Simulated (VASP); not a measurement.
# Fe (P6_3/mmc) in VASP: a series of runs

Runs on Fe. Level: PBEsol. Tasks: single point.

Program: VASP 6.6.1. These are calculated values, not measurements. Logs are shortened: lines on timing, memory, paths and dates and some standing lists are left out, and cuts for length are marked.

### 1 The cell of the first run

It takes space group P6_3/mmc (No. 194, hexagonal). Conventional cell: a = 2.450 Å, b = 2.450 Å, c = 3.867 Å, α = 90.00°, β = 90.00°, γ = 120.00°. Within 3.2 Å of Fe (site symmetry -6m2) lie 12 Fe at 2.40 to 2.45 Å.

This isn't the form of Fe at room conditions, which is bcc.

### 2 Single point, PBEsol (10.05 Å³/atom)

INCAR

```
PREC = Accurate
ENCUT = 520
EDIFF = 1E-7
ISMEAR = -1
SIGMA = 0.08
LREAL = False
LASPH = True
NELM = 80
ALGO = Normal
ISIF = 2
LWAVE = False
LCHARG = False
GGA = PS
NBANDS = 15
```

KPOINTS

```
regular mesh
0
Gamma
  17 17 10
```

POSCAR

```
Fe
1.0
    2.4502783040      0.0000000000      0.0000000000
   -1.2251391520      2.1220032576      0.0000000000
    0.0000000000      0.0000000000      3.8673784861
Fe
2
Direct
    0.3333333333      0.6666666667      0.2500000000
    0.6666666667      0.3333333333      0.7500000000
```

Potentials or basis: VASP PAW PBE potentials, release 64 (Fe).

On the command line:

```sh
$ cat potpaw_PBE.64/Fe/POTCAR > POTCAR
$ mpirun -np 1 vasp_std > vasp.out
```

OUTCAR:

```text
PREC = Accurate
   ENCUT = 520
   EDIFF = 1E-7
   ISMEAR = -1
   LREAL = False
   LASPH = True
   NELM = 80
   ISIF = 2
   GGA = PS

 ion  position               nearest neighbor table
   1  0.333  0.667  0.250-   2 2.40   2 2.40   2 2.40   2 2.40   2 2.40   2 2.40
   2  0.667  0.333  0.750-   1 2.40   1 2.40   1 2.40   1 2.40   1 2.40   1 2.40

  LATTYP: Found a hexagonal cell.
 ALAT       =     2.4502783040
 C/A-ratio  =     1.5783425417

  Lattice vectors:

 A1 = (   2.4502783040,   0.0000000000,   0.0000000000)
 A2 = (  -1.2251391520,   2.1220032576,   0.0000000000)
 A3 = (   0.0000000000,   0.0000000000,   3.8673784861)

Analysis of symmetry for initial positions (statically):
=====================================================================
 Subroutine PRICEL returns:
 Original cell was already a primitive cell.

 Routine SETGRP: Setting up the symmetry group for a
 hexagonal supercell.

 Subroutine GETGRP returns: Found 24 space group operations
 (whereof 12 operations were pure point group operations)
 out of a pool of 24 trial point group operations.

The static configuration has the point symmetry D_3d.
 The point group associated with its full space group is D_6h.

Analysis of symmetry for dynamics (positions and initial velocities):
=====================================================================
 Subroutine PRICEL returns:
 Original cell was already a primitive cell.

 Routine SETGRP: Setting up the symmetry group for a
 hexagonal supercell.

 Subroutine GETGRP returns: Found 24 space group operations
 (whereof 12 operations were pure point group operations)
 out of a pool of 24 trial point group operations.

The dynamic configuration has the point symmetry D_3d.
 The point group associated with its full space group is D_6h.

 Subroutine INISYM returns: Found 24 space group operations
 (whereof 12 operations are pure point group operations),
 and found     1 'primitive' translations

----------------------------------------------------------------------------------------

                                     Primitive cell

  volume of cell :      20.1084

  direct lattice vectors                    reciprocal lattice vectors
     2.450278304  0.000000000  0.000000000     0.408116906  0.235626405  0.000000000
    -1.225139152  2.122003258  0.000000000     0.000000000  0.471252811  0.000000000
     0.000000000  0.000000000  3.867378486     0.000000000  0.000000000  0.258573089

  length of vectors
     2.450278304  2.450278304  3.867378486     0.471252811  0.471252811  0.258573089

  position of ions in fractional coordinates (direct lattice)
     0.333333333  0.666666667  0.250000000
     0.666666667  0.333333333  0.750000000

  ion indices of the primitive-cell ions
   primitive index   ion index
                 1           1
                 2           2

----------------------------------------------------------------------------------------

 KPOINTS: regular mesh

Automatic generation of k-mesh.
 Grid dimensions read from file:
 generate k-points for:   17   17   10

 Generating k-lattice:

  Cartesian coordinates                     Fractional coordinates (reciprocal lattice)
     0.024006877  0.013860377  0.000000000     0.058823529  0.000000000  0.000000000
     0.000000000  0.027720754  0.000000000     0.000000000  0.058823529  0.000000000
     0.000000000  0.000000000  0.025857309     0.000000000  0.000000000  0.100000000

  Length of vectors
     0.027720754  0.027720754  0.025857309

  Shift w.r.t. Gamma in fractional coordinates (k-lattice)
     0.000000000  0.000000000  0.000000000

 Subroutine IBZKPT returns following result:
 ===========================================

 Found    198 irreducible k-points:

 Following reciprocal coordinates:
            Coordinates               Weight
  0.000000  0.000000  0.000000      1.000000
  0.058824  0.000000  0.000000      6.000000
  0.117647  0.000000  0.000000      6.000000
  0.176471  0.000000  0.000000      6.000000
  0.235294  0.000000  0.000000      6.000000
  0.294118 -0.000000  0.000000      6.000000
[... 16 lines left out ...]
  0.411765  0.117647  0.000000     12.000000
  0.176471  0.176471  0.000000      6.000000
 [... further k-points ...]
   k-points           NKPTS =    198   k-points in BZ     NKDIM =    198   number of bands    NBANDS=     15
   number of dos      NEDOS =    301   number of ions     NIONS =      2
   total plane-waves  NPLWV =   9720
   dimension x,y,z NGX =    18 NGY =   18 NGZ =   30
   dimension x,y,z NGXF=    36 NGYF=   36 NGZF=   60
   ions per type =               2
   NGX,Y,Z   is equivalent  to a cutoff of  12.21, 12.21, 12.90 a.u.
   NGXF,Y,Z  is equivalent  to a cutoff of  24.43, 24.43, 25.79 a.u.
 SYSTEM =  unknown system
   PREC   = accura    normal or accurate (medium, high low for compatibility)
   ISTART =      0    job   : 0-new  1-cont  2-samecut
   ICHARG =      2    charge: 1-file 2-atom 10-const
   ISPIN  =      1    spin polarized calculation?
   LNONCOLLINEAR =      F non collinear calculations
   LSORBIT =      F    spin-orbit coupling
   LASPH  =      T    aspherical Exc in radial PAW
   ENCUT  =  520.0 eV  38.22 Ry    6.18 a.u.   4.56  4.56  7.19*2*pi/ulx,y,z
   NELM   =     80;   NELMIN=  2; NELMDL= -5     # of ELM steps
   EDIFF  = 0.1E-06   stopping-criterion for ELM
   LREAL  =      F    real-space projection
   EDIFFG = 0.1E-05   stopping-criterion for IOM
   NSW    =      0    number of steps for IOM
   IBRION =     -1    ionic relax: 0-MD 1-quasi-New 2-CG
   NFREE  =      0    steps in history (QN), initial steepest desc. (CG)
   ISIF   =      2    stress and relaxation
   ISYM   =      2    0-nonsym 1-usesym 2-fastsym
   POTIM  = 0.5000    time-step for ionic-motion
   TEBEG  =    0.0;   TEEND  =   0.0 temperature during run
   PSTRESS=    0.0 pullay stress
   NELECT =      16.0000    total number of electrons
   NUPDOWN=      -1.0000    fix difference up-down
   EMIN   =  10.00;   EMAX   =-10.00  energy-range for DOS
   EFERMI =   0.00;   METHOD = LEGACY
   ISMEAR =    -1;   SIGMA  =   0.08  broadening in eV -4-tet -1-fermi 0-gaus
   EFERMI_NEDOS =   21; number of points for ismear=-14 and -15
   IALGO  =     38    algorithm
   IMIX   =      4    mixing-type and parameters
     AMIX     =   0.40;   BMIX     =  1.00
     AMIX_MAG =   1.60;   BMIX_MAG =  1.00
  volume/ion in A,a.u.               =      10.05        67.85
  Fermi-wavevector in a.u.,A,eV,Ry     =   1.517011  2.866735 31.311399  2.301323
  Thomas-Fermi vector in A             =   2.626324
   LORBIT       =      0    0 simple, 1 ext, 2 COOP (PROOUT), +10 PAW based schemes
   GGA     = PS    functional components
   LHFCALC =     F    Hartree Fock is set to
   AEXX    =    0.0000 exact exchange contribution
   IVDW    =     0    specifies the selected vdW correction
   LEPSILON=     F    determine dielectric tensor
   LRPA    =     F    only Hartree local field effects (RPA)
 non-spin polarized calculation
  energy-cutoff  :      520.00
  volume of cell :       20.11
 maximum number of plane-waves:       556
   NGX =  9   NGY =  9   NGZ = 15

 number of electron      16.0000009 magnetization

 Free energy of the ion-electron system (eV)
  ---------------------------------------------------
  ext. energy  EPLUGINS =         0.00000000
  ---------------------------------------------------
  free energy    TOTEN  =       -17.88392402 eV

  energy without entropy =      -17.82917201  energy(sigma->0) =      -17.85654802

 E-fermi :   6.8978     XC(G=0): -14.0309

 val. band max:        6.8972919515   @ k =   0.2941  -0.0000   0.2000
 cond. band min:       6.9039541675   @ k =   0.2941  -0.0000   0.1000
 fundamental gap:      0.0066622159
 Fermi energy:         6.8977667604

 k-point     1 :       0.0000    0.0000    0.0000
  band No.  band energies     occupation
      1      -2.1411      2.00000
      2       1.8571      2.00000
      3       5.2041      2.00000
      4       5.2041      2.00000
      5       5.3460      2.00000
      6       5.6844      2.00000
      7       5.6844      2.00000
      8       6.0268      1.99996
      9       6.0268      1.99996
     10       7.4287      0.00262
     11       7.6276      0.00022
     12       7.6276      0.00022
     13      15.8057      0.00000
     14      28.8732      0.00000
     15      32.5769      0.00000

 k-point     2 :       0.0588    0.0000    0.0000
  band No.  band energies     occupation
      1      -2.0109      2.00000
      2       1.9426      2.00000
      3       5.0178      2.00000
      4       5.2781      2.00000
      5       5.5028      2.00000
      6       5.6472      2.00000
      7       5.7491      2.00000
      8       5.9345      1.99999
      9       5.9752      1.99998
     10       6.5845      1.96095
     11       7.6529      0.00016
     12       8.6378      0.00000
     13      15.8118      0.00000
     14      28.3665      0.00000
     15      30.9667      0.00000

 k-point     3 :       0.1176    0.0000    0.0000
  band No.  band energies     occupation
      1      -1.6282      2.00000
      2       2.1787      2.00000
      3       4.7353      2.00000
      4       5.4208      2.00000
      5       5.4943      2.00000
      6       5.5202      2.00000
      7       5.7486      2.00000
      8       5.8368      2.00000
      9       5.9372      1.99999
     10       6.1144      1.99989
     11       7.7162      0.00007
     12       9.8458      0.00000
     13      15.8345      0.00000
     14      26.5525      0.00000
     15      29.8165      0.00000

 k-point     4 :       0.1765    0.0000    0.0000
  band No.  band energies     occupation
      1      -1.0184      2.00000
      2       2.4955      2.00000
      3       4.4383      2.00000
      4       4.6868      2.00000
      5       5.3851      2.00000
      6       5.6466      2.00000
      7       5.8344      2.00000
      8       5.9361      1.99999
      9       6.0315      1.99996
     10       6.2307      1.99952
     11       7.7933      0.00003
     12      11.1433      0.00000
     13      15.8829      0.00000
     14      24.0845      0.00000
     15      28.0777      0.00000
[... 307 lines left out ...]
 k-point    22 :       0.3529    0.1176    0.0000
  band No.  band energies     occupation
      1       2.2677      2.00000
      2       2.6978      2.00000
      3       2.8349      2.00000
      4       4.1970      2.00000
      5       4.8384      2.00000
      6       5.3739      2.00000
      7       5.7285      2.00000
      8       7.3697      0.00547
      9       7.6979      0.00009
     10       7.9164      0.00001
     11       8.9664      0.00000
     12      13.9286      0.00000
     13      17.3208      0.00000
     14      18.5517      0.00000
     15      20.6186      0.00000

 k-point    23 :       0.4118    0.1176    0.0000
  band No.  band energies     occupation
      1       2.4822      2.00000
      2       2.6017      2.00000
      3       2.7134      2.00000
      4       4.4187      2.00000
      5       4.8202      2.00000
      6       5.2799      2.00000
      7       5.8404      2.00000
      8       7.6754      0.00012
      9       7.7953      0.00003
     10       7.9242      0.00001
     11       9.8694      0.00000
     12      12.4116      0.00000
     13      18.5541      0.00000
     14      19.1815      0.00000
     15      20.1435      0.00000

 k-point    24 :       0.1765    0.1765    0.0000
  band No.  band energies     occupation
      1       0.8936      2.00000
      2       3.1630      2.00000
      3       3.4980      2.00000
      4       3.6819      2.00000
      5       4.9628      2.00000
      6       5.3615      2.00000
      7       5.7571      2.00000
      8       6.4214      1.99483
      9       7.0082      0.40200
     10       7.5418      0.00064
     11       7.8468      0.00001
     12      14.3039      0.00000
     13      16.2366      0.00000
     14      20.3903      0.00000
     15      21.1447      0.00000

 [... further k-points ...]

------------------------ aborting loop because EDIFF is reached ----------------------------------------

  FORCE on cell =-STRESS in cart. coord.  units (eV):
  Direction    XX          YY          ZZ          XY          YZ          ZX
  --------------------------------------------------------------------------------------
  -------------------------------------------------------------------------------------
  Total       -0.9686968     -0.9686968     -0.9091628      0.0000000      0.0000000      0.0000000
  in kB      -77.1827582    -77.1827582    -72.4392731      0.0000000      0.0000000      0.0000000
  external PRESSURE =     -75.6015965 kB  Pullay stress =       0.0000000 kB

 VOLUME and BASIS-vectors are now :
 -----------------------------------------------------------------------------
  energy-cutoff  :      520.00
  volume of cell :       20.11
      direct lattice vectors                 reciprocal lattice vectors
     2.450278304  0.000000000  0.000000000     0.408116906  0.235626405  0.000000000
    -1.225139152  2.122003258  0.000000000     0.000000000  0.471252811  0.000000000
     0.000000000  0.000000000  3.867378486     0.000000000  0.000000000  0.258573089

 POSITION                                       TOTAL-FORCE (eV/Angst)
 -----------------------------------------------------------------------------------
     -0.00000      1.41467      0.96684        -0.000000      0.000000      0.000000
      1.22514      0.70733      2.90053         0.000000      0.000000      0.000000
 -----------------------------------------------------------------------------------
    total drift:                                0.000000     -0.000000     -0.000000

  FREE ENERGIE OF THE ION-ELECTRON SYSTEM (eV)
  ---------------------------------------------------
  free  energy   TOTEN  =       -17.8839240175 eV

  energy  without entropy=      -17.8291720140  energy(sigma->0) =      -17.85654802
```

Run time: 2 min. Hardware: 1 thread of Intel Xeon 8259CL, shared host; peak memory 0.16 GiB.

Results:

| Property | Result |
| --- | --- |
| Free energy | -17.8839 eV |
| Pressure | -7.6 GPa |
| Band gap on the k mesh | zero (bands 8 and 9 overlap by 1.86 eV) |

Caveat: the cell stands under tension; the PAW data sets were made with another functional, which shifts forces and pressure a little; the run has no spin polarisation. Spin polarisation is off, so any magnetic state and its effect on volume and gap are missing.

(Part 1 of 2 ends here.)
